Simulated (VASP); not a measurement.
# TlCl in VASP: a series of runs, part 2 of 2

VASP 6.6.1. Earlier steps stand in the parts before.

### 3 Single point, PBEsol (equal xy, yz and zx engineering shears of +0.5 %)

INCAR

```
ALGO = Normal
EDIFF = 1E-6
ENCUT = 500
GGA = PS
GGA_COMPAT = F
ISIF = 2
ISMEAR = 0
LASPH = T
LCHARG = T
LELF = T
LREAL = F
LVHAR = T
LWAVE = F
NBANDS = 17
NELM = 120
PREC = Accurate
SIGMA = 0.01
```

KPOINTS

```
k-points
0
Gamma
  6 6 6
```

POSCAR

```
TlCl
1.0
    3.7693040770      0.0094232602      0.0094232602
    0.0094232602      3.7693040770      0.0094232602
    0.0094232602      0.0094232602      3.7693040770
Tl Cl
1 1
Direct
    0.0000000000      0.0000000000      0.0000000000
    0.5000000000      0.5000000000      0.5000000000
```

Potentials or basis: VASP PAW PBE potentials, release 64 (Tl_d, Cl).

On the command line:

```sh
$ cat potpaw_PBE.64/Tl_d/POTCAR potpaw_PBE.64/Cl/POTCAR > POTCAR
$ mpirun -np 1 vasp_std > vasp.out
```

OUTCAR:

```text
EDIFF = 1E-6
   ENCUT = 500
   GGA = PS
   ISIF = 2
   ISMEAR = 0
   LASPH = T
   LREAL = F
   NELM = 120
   PREC = Accurate

 ion  position               nearest neighbor table
   1  0.000  0.000  0.000-   2 3.26   2 3.26   2 3.26   2 3.26   2 3.26   2 3.26   2 3.28   2 3.28

   2  0.500  0.500  0.500-   1 3.26   1 3.26   1 3.26   1 3.26   1 3.26   1 3.26   1 3.28   1 3.28

  LATTYP: Found a trigonal (rhomboedric) cell.
 ALAT       =     3.7693276351
 COS(alpha) =     0.0050061874

  Lattice vectors:

 A1 = (   3.7693040770,   0.0094232602,   0.0094232602)
 A2 = (   0.0094232602,   3.7693040770,   0.0094232602)
 A3 = (   0.0094232602,   0.0094232602,   3.7693040770)

Analysis of symmetry for initial positions (statically):
=====================================================================
 Subroutine PRICEL returns:
 Original cell was already a primitive cell.

 Routine SETGRP: Setting up the symmetry group for a
 trigonal (rhombohedral) supercell.

 Subroutine GETGRP returns: Found 12 space group operations
 (whereof 12 operations were pure point group operations)
 out of a pool of 12 trial point group operations.

The static configuration has the point symmetry D_3d.

Analysis of symmetry for dynamics (positions and initial velocities):
=====================================================================
 Subroutine PRICEL returns:
 Original cell was already a primitive cell.

 Routine SETGRP: Setting up the symmetry group for a
 trigonal (rhombohedral) supercell.

 Subroutine GETGRP returns: Found 12 space group operations
 (whereof 12 operations were pure point group operations)
 out of a pool of 12 trial point group operations.

The dynamic configuration has the point symmetry D_3d.

 Subroutine INISYM returns: Found 12 space group operations
 (whereof 12 operations are pure point group operations),
[... 105 lines left out ...]
   TEBEG  =    0.0;   TEEND  =   0.0 temperature during run
   PSTRESS=    0.0 pullay stress
   NELECT =      20.0000    total number of electrons
   NUPDOWN=      -1.0000    fix difference up-down
   EMIN   =  10.00;   EMAX   =-10.00  energy-range for DOS
   EFERMI =   0.00;   METHOD = LEGACY
   ISMEAR =     0;   SIGMA  =   0.01  broadening in eV -4-tet -1-fermi 0-gaus
   EFERMI_NEDOS =   21; number of points for ismear=-14 and -15
   IALGO  =     38    algorithm
   IMIX   =      4    mixing-type and parameters
     AMIX     =   0.40;   BMIX     =  1.00
     AMIX_MAG =   1.60;   BMIX_MAG =  1.00
  volume/ion in A,a.u.               =      26.78       180.69
  Fermi-wavevector in a.u.,A,eV,Ry     =   1.178944  2.227880 18.910847  1.389908
  Thomas-Fermi vector in A             =   2.315263
   LORBIT       =      0    0 simple, 1 ext, 2 COOP (PROOUT), +10 PAW based schemes
   GGA     = PS    functional components
   LHFCALC =     F    Hartree Fock is set to
   AEXX    =    0.0000 exact exchange contribution
   IVDW    =     0    specifies the selected vdW correction
   LEPSILON=     F    determine dielectric tensor
   LRPA    =     F    only Hartree local field effects (RPA)
 non-spin polarized calculation
 Gauss-broadening in eV      SIGMA  =   0.01
  energy-cutoff  :      500.00
  volume of cell :       53.55
 maximum number of plane-waves:      1376
   NGX = 13   NGY = 13   NGZ = 13

 number of electron      20.0000007 magnetization

 Free energy of the ion-electron system (eV)
  ---------------------------------------------------
  ext. energy  EPLUGINS =         0.00000000
  ---------------------------------------------------
  free energy    TOTEN  =        -6.46864849 eV

  energy without entropy =       -6.46864849  energy(sigma->0) =       -6.46864849

 E-fermi :   3.2457     XC(G=0):  -9.6200

 val. band max:        3.1994025713   @ k =   0.5000   0.0000   0.0000
 cond. band min:       4.9994407123   @ k =   0.5000   0.0000   0.0000
 fundamental gap:      1.8000381410
 Fermi energy:         3.2456858032

 k-point     1 :       0.0000    0.0000    0.0000
  band No.  band energies     occupation
      1     -10.9074      2.00000
      2      -6.8287      2.00000
      3      -6.8287      2.00000
      4      -6.5419      2.00000
      5      -6.5408      2.00000
      6      -6.5408      2.00000
[... 457 lines left out ...]
      4      -6.6286      2.00000
      5      -6.5846      2.00000
      6      -6.5062      2.00000
[... 9 lines left out ...]
     16      14.8761      0.00000
     17      18.0436      0.00000

 [... further k-points ...]
[... 5 lines left out ...]
  --------------------------------------------------------------------------------------
  -------------------------------------------------------------------------------------
  Total       -0.0193081     -0.0193081     -0.0193081     -0.0172693     -0.0172693     -0.0172693
  in kB       -0.5776638     -0.5776638     -0.5776638     -0.5166648     -0.5166648     -0.5166648
  external PRESSURE =      -0.5776638 kB  Pullay stress =       0.0000000 kB

 VOLUME and BASIS-vectors are now :
 -----------------------------------------------------------------------------
  energy-cutoff  :      500.00
  volume of cell :       53.55
      direct lattice vectors                 reciprocal lattice vectors
     3.769304077  0.009423260  0.009423260     0.265304271 -0.000661607 -0.000661607
     0.009423260  3.769304077  0.009423260    -0.000661607  0.265304271 -0.000661607
     0.009423260  0.009423260  3.769304077    -0.000661607 -0.000661607  0.265304271

 POSITION                                       TOTAL-FORCE (eV/Angst)
 -----------------------------------------------------------------------------------
      0.00000      0.00000      0.00000        -0.000000      0.000000      0.000000
      1.89408      1.89408      1.89408         0.000000     -0.000000      0.000000
 -----------------------------------------------------------------------------------
    total drift:                               -0.000000      0.000000      0.000000

  FREE ENERGIE OF THE ION-ELECTRON SYSTEM (eV)
  ---------------------------------------------------
  free  energy   TOTEN  =        -6.4686484858 eV

  energy  without entropy=       -6.4686484858  energy(sigma->0) =       -6.46864849
```

stdout:

```text
POSCAR found type information on POSCAR TlCl
 POSCAR found :  2 types and       2 ions
 scaLAPACK will be used
 -----------------------------------------------------------------------------
|                                                                             |
|                                                                             |
|     You enforced a specific xc type in the INCAR file but a different       |
|     I HOPE YOU KNOW WHAT YOU ARE DOING!                                     |
|                                                                             |
 -----------------------------------------------------------------------------

 LDA part: xc-table for (Slater+PW92), standard interpolation
 POSCAR, INCAR and KPOINTS ok, starting setup
 FFT: planning ... GRIDC
 FFT: planning ... GRID_SOFT
 FFT: planning ... GRID
 WAVECAR not read
 entering main loop
```

Wall time 30 s (1 thread of Intel Xeon 8259CL, shared host); peak memory 0.17 GiB.

Results:

```yaml
Free_energy: -6.4686 eV
Pressure: -0.1 GPa
Band_gap_on_the_k_mesh: 1.80 eV
```

Caveat: the cell differs from its parent crystal (equal xy, yz and zx engineering shears of +0.5 %); the PAW data sets were made with another functional, which shifts forces and pressure a little; spin-orbit coupling is left out, which moves the levels of the heavy elements.

### 4 Single point, PBEsol (0.01, 0.01] A)

INCAR

```
PREC = Accurate
ENCUT = 500
EDIFF = 1E-6
ISMEAR = 0
SIGMA = 0.01
LREAL = False
LASPH = True
NELM = 120
ALGO = Normal
ISIF = 2
LWAVE = False
LCHARG = False
GGA = PS
NBANDS = 17
GGA_COMPAT = False
```

KPOINTS

```
regular mesh
0
Gamma
  6 6 6
```

POSCAR

```
TlCl
1.0
    3.7693040770      0.0000000000      0.0000000000
    0.0000000000      3.7693040770      0.0000000000
    0.0000000000      0.0000000000      3.7693040770
Tl Cl
1 1
Direct
    0.0026530096      0.0026530096      0.0026530096
    0.5000000000      0.5000000000      0.5000000000
```

Potentials or basis: VASP PAW PBE potentials, release 64 (Tl_d, Cl).

On the command line:

```sh
$ cat potpaw_PBE.64/Tl_d/POTCAR potpaw_PBE.64/Cl/POTCAR > POTCAR
$ mpirun -np 1 vasp_std > vasp.out
```

OUTCAR:

```text
PREC = Accurate
   ENCUT = 500
   EDIFF = 1E-6
   ISMEAR = 0
   LREAL = False
   LASPH = True
   NELM = 120
   ISIF = 2
   GGA = PS

 ion  position               nearest neighbor table
   1  0.003  0.003  0.003-   2 3.25   2 3.26   2 3.26   2 3.26   2 3.27   2 3.27   2 3.27   2 3.28

   2  0.500  0.500  0.500-   1 3.25   1 3.26   1 3.26   1 3.26   1 3.27   1 3.27   1 3.27   1 3.28

  LATTYP: Found a simple cubic cell.
 ALAT       =     3.7693040770

  Lattice vectors:

 A1 = (   3.7693040770,   0.0000000000,   0.0000000000)
 A2 = (   0.0000000000,   3.7693040770,   0.0000000000)
 A3 = (   0.0000000000,   0.0000000000,   3.7693040770)

Analysis of symmetry for initial positions (statically):
=====================================================================
 Subroutine PRICEL returns:
 Original cell was already a primitive cell.

 Routine SETGRP: Setting up the symmetry group for a
 simple cubic supercell.

 Subroutine GETGRP returns: Found  6 space group operations
 (whereof  6 operations were pure point group operations)
 out of a pool of 48 trial point group operations.
[... 156 lines left out ...]
  ---------------------------------------------------
  ext. energy  EPLUGINS =         0.00000000
  ---------------------------------------------------
  free energy    TOTEN  =        -6.46871813 eV

  energy without entropy =       -6.46871813  energy(sigma->0) =       -6.46871813

 E-fermi :   3.2462     XC(G=0):  -9.6199

 val. band max:        3.1985781634   @ k =   0.5000   0.0000   0.0000
 cond. band min:       4.9995521196   @ k =   0.5000   0.0000   0.0000
 fundamental gap:      1.8009739562
 Fermi energy:         3.2462193431

 k-point     1 :       0.0000    0.0000    0.0000
  band No.  band energies     occupation
      1     -10.9076      2.00000
      2      -6.8289      2.00000
      3      -6.8289      2.00000
      4      -6.5414      2.00000
      5      -6.5414      2.00000
      6      -6.5414      2.00000
[... 457 lines left out ...]
      4      -6.6293      2.00000
      5      -6.5872      2.00000
      6      -6.5065      2.00000
[... 9 lines left out ...]
     16      14.8437      0.00000
     17      18.0808      0.00000

 [... further k-points ...]
[... 5 lines left out ...]
  --------------------------------------------------------------------------------------
  -------------------------------------------------------------------------------------
  Total       -0.0195227     -0.0195227     -0.0195227      0.0003329      0.0003329      0.0003329
  in kB       -0.5840738     -0.5840738     -0.5840738      0.0099584      0.0099584      0.0099584
  external PRESSURE =      -0.5840738 kB  Pullay stress =       0.0000000 kB

 VOLUME and BASIS-vectors are now :
 -----------------------------------------------------------------------------
  energy-cutoff  :      500.00
  volume of cell :       53.55
      direct lattice vectors                 reciprocal lattice vectors
     3.769304077  0.000000000  0.000000000     0.265300963  0.000000000  0.000000000
     0.000000000  3.769304077  0.000000000     0.000000000  0.265300963  0.000000000
     0.000000000  0.000000000  3.769304077     0.000000000  0.000000000  0.265300963

 POSITION                                       TOTAL-FORCE (eV/Angst)
 -----------------------------------------------------------------------------------
      0.01000      0.01000      0.01000        -0.002935     -0.002935     -0.002935
      1.88465      1.88465      1.88465         0.002935      0.002935      0.002935
 -----------------------------------------------------------------------------------
    total drift:                               -0.000117     -0.000117     -0.000114

  FREE ENERGIE OF THE ION-ELECTRON SYSTEM (eV)
  ---------------------------------------------------
  free  energy   TOTEN  =        -6.4687181320 eV

  energy  without entropy=       -6.4687181320  energy(sigma->0) =       -6.46871813
```

OSZICAR:

```text
N       E                     dE             d eps       ncg     rms          rms(c)
DAV:   1     0.981976853528E+02    0.98198E+02   -0.98814E+03  1112   0.102E+03
DAV:   2    -0.296912308221E+01   -0.10117E+03   -0.96954E+02  1321   0.231E+02
DAV:   3    -0.674545811441E+01   -0.37763E+01   -0.37665E+01  1299   0.393E+01
DAV:   4    -0.677204079484E+01   -0.26583E-01   -0.26578E-01  1366   0.383E+00
DAV:   5    -0.677238445181E+01   -0.34366E-03   -0.34365E-03  1367   0.420E-01    0.353E+00
DAV:   6    -0.649153043618E+01    0.28085E+00   -0.50581E-01  1193   0.396E+00    0.214E+00
DAV:   7    -0.647116916059E+01    0.20361E-01   -0.86235E-02  1240   0.149E+00    0.124E+00
DAV:   8    -0.646895079527E+01    0.22184E-02   -0.15112E-02  1179   0.836E-01    0.273E-01
DAV:   9    -0.646863509283E+01    0.31570E-03   -0.12108E-03  1245   0.194E-01    0.101E-01
DAV:  10    -0.646872823226E+01   -0.93139E-04   -0.26472E-04  1154   0.852E-02    0.551E-02
DAV:  11    -0.646871820742E+01    0.10025E-04   -0.28854E-05  1312   0.306E-02    0.183E-02
DAV:  12    -0.646871813200E+01    0.75414E-07   -0.25700E-06  1181   0.914E-03
   1 F= -.64687181E+01 E0= -.64687181E+01  d E =-.108890E-13
```

stdout:

```text
POSCAR found type information on POSCAR TlCl
 POSCAR found :  2 types and       2 ions
 scaLAPACK will be used
 -----------------------------------------------------------------------------
|                                                                             |
|                                                                             |
|     You enforced a specific xc type in the INCAR file but a different       |
|     I HOPE YOU KNOW WHAT YOU ARE DOING!                                     |
|                                                                             |
 -----------------------------------------------------------------------------

 LDA part: xc-table for (Slater+PW92), standard interpolation
 POSCAR, INCAR and KPOINTS ok, starting setup
 FFT: planning ... GRIDC
 FFT: planning ... GRID_SOFT
 FFT: planning ... GRID
 WAVECAR not read
 entering main loop
```

It took 34 s on 1 thread of Intel Xeon 8259CL, shared host; peak memory 0.17 GiB.

What came out:

- Free energy: -6.4687 eV
- Pressure: -0.1 GPa
- Largest force: 0.005 eV/Å
- Band gap on the k mesh: 1.80 eV

Forces on the atoms (eV/Å):
```
Tl  -0.003 -0.003 -0.003
Cl   0.003  0.003  0.003
```

Caveat: the cell differs from its parent crystal (0.01, 0.01] A); the PAW data sets were made with another functional, which shifts forces and pressure a little; spin-orbit coupling is left out, which moves the levels of the heavy elements.

### 5 Single point, PBEsol (-0.01, -0.01] A)

INCAR

```
SYSTEM = TlCl
  PREC = Accurate
  ENCUT = 500
  EDIFF = 1E-6
  ISMEAR = 0
  SIGMA = 0.01
  LREAL = .False.
  LASPH = .True.
  NELM = 120
  ALGO = Normal
  ISIF = 2
  LWAVE = .False.
  LCHARG = .True.
  GGA = PS
  LELF = .True.
  LVHAR = .True.
  NBANDS = 17
  GGA_COMPAT = .False.
```

KPOINTS

```
regular mesh
0
Gamma
  6 6 6
  0 0 0
```

POSCAR: that of step 4 with these lines changed.

```diff
@@ -8,3 +8,3 @@
 Direct
-    0.0026530096      0.0026530096      0.0026530096
+   -0.0026530096     -0.0026530096     -0.0026530096
     0.5000000000      0.5000000000      0.5000000000
```

On the command line:

```sh
$ cat potpaw_PBE.64/Tl_d/POTCAR potpaw_PBE.64/Cl/POTCAR > POTCAR
$ mpirun -np 1 vasp_std > vasp.out
```

It took 37 s on 1 thread of Intel Xeon 8259CL, shared host; peak memory 0.17 GiB.

The run converged. Its results:

- Free energy: -6.4687 eV
- Pressure: -0.1 GPa
- Largest force: 0.005 eV/Å
- Band gap on the k mesh: 1.80 eV

Forces on the atoms (eV/Å):
```
Tl   0.003  0.003  0.003
Cl  -0.003 -0.003 -0.003
```

Levels at points of the mesh, in eV from the valence-band top:
| k point | band 8 | band 9 | band 10 | band 11 | band 12 | band 13 |
| --- | --- | --- | --- | --- | --- | --- |
| (0.00, 0.00, 0.00) | -1.79 | -1.79 | -1.79 | 7.52 | 7.52 | 7.93 |
| (0.50, 0.00, 0.00) | -1.29 | -1.29 | 0.00 | 1.80 | 6.47 | 6.47 |
| (0.50, 0.50, 0.00) | -3.42 | -3.41 | -1.26 | 4.84 | 4.84 | 8.23 |
| (0.50, 0.50, 0.50) | -2.31 | -2.31 | -2.15 | 2.20 | 2.20 | 2.20 |

Caveat: the cell differs from its parent crystal (-0.01, -0.01] A); the PAW data sets were made with another functional, which shifts forces and pressure a little; spin-orbit coupling is left out, which moves the levels of the heavy elements.

### 6 Single point, PBEsol (z stretched by -0.5 %, x and y held)

INCAR

```
PREC = Accurate
ENCUT = 500
EDIFF = 1E-6
ISMEAR = 0
SIGMA = 0.01
LREAL = False
LASPH = True
NELM = 120
ALGO = Normal
ISIF = 2
LWAVE = False
LCHARG = False
GGA = PS
NBANDS = 17
GGA_COMPAT = False
```

KPOINTS

```
regular mesh
0
Gamma
  6 6 6
```

POSCAR

```
TlCl
1.0
    3.7693040770      0.0000000000      0.0000000000
    0.0000000000      3.7693040770      0.0000000000
    0.0000000000      0.0000000000      3.7504575566
Tl Cl
1 1
Direct
    0.0000000000      0.0000000000      0.0000000000
    0.5000000000      0.5000000000      0.5000000000
```

Potentials or basis: VASP PAW PBE potentials, release 64 (Tl_d, Cl).

On the command line:

```sh
$ cat potpaw_PBE.64/Tl_d/POTCAR potpaw_PBE.64/Cl/POTCAR > POTCAR
$ mpirun -np 1 vasp_std > vasp.out
```

It took 40 s on 1 thread of Intel Xeon 8259CL, shared host; peak memory 0.17 GiB.

It converged, with:

```yaml
Free_energy: -6.4685 eV
Pressure: 0.1 GPa
Band_gap_on_the_k_mesh: 1.76 eV (least direct gap 1.77 eV)
```

Stress tensor (GPa, compression positive):
```
0.05 0.00 0.00
0.00 0.05 0.00
0.00 0.00 0.18
```

Levels at points of the mesh, in eV from the valence-band top:
```
           k point  band 7  band 8  band 9  band 10  band 11  band 12  band 13  band 14
(0.00, 0.00, 0.00)   -4.78   -1.83   -1.83    -1.80     7.49     7.53     7.93     7.93
(0.50, 0.00, 0.00)   -5.90   -1.33   -1.30     0.00     1.79     6.42     6.52     8.39
(0.50, 0.50, 0.00)   -3.56   -3.47   -3.47    -1.27     4.86     4.86     8.24     8.68
(0.00, 0.00, 0.50)   -5.87   -1.32   -1.32    -0.01     1.76     6.45     6.45     8.38
(0.50, 0.00, 0.50)   -3.53   -3.46   -3.46    -1.29     4.80     4.86     8.21     8.61
(0.50, 0.50, 0.50)   -2.34   -2.33   -2.33    -2.15     2.15     2.18     2.18    12.94
```

Caveat: the cell differs from its parent crystal (z stretched by -0.5 %, x and y held); the PAW data sets were made with another functional, which shifts forces and pressure a little; spin-orbit coupling is left out, which moves the levels of the heavy elements.

### 7 Overview

```csv
cell,gap on the mesh (eV),pressure (GPa),largest force (eV/Å)
"a = 3.769 Å, angles 90.3°, 2 atoms, atomic positions A",1.80,-0.1,-
"a = 3.769 Å, angles 89.7°, 2 atoms, atomic positions A",1.80,-0.1,-
"a = 3.769 Å, 2 atoms, atomic positions A",1.80,-0.1,0.01
"a = 3.769 Å, 2 atoms, atomic positions B",1.80,-0.1,0.01
"a = 3.769, b = 3.769, c = 3.750 Å, 2 atoms, atomic positions A",1.76,0.1,-
```

Alike in all rows: task single point; level PBEsol; potentials or basis VASP PAW PBE potentials, release 64 (Tl_d, Cl); no spin polarisation; k mesh 6 × 6 × 6; cutoff (eV) 500; smearing gaussian 0.01 eV.

Caveats: the PAW data sets were made with another functional, which shifts forces and pressure a little; spin-orbit coupling is left out, which moves the levels of the heavy elements.

Total energies depend on the potentials used, so only differences within one code and one set of settings carry meaning.
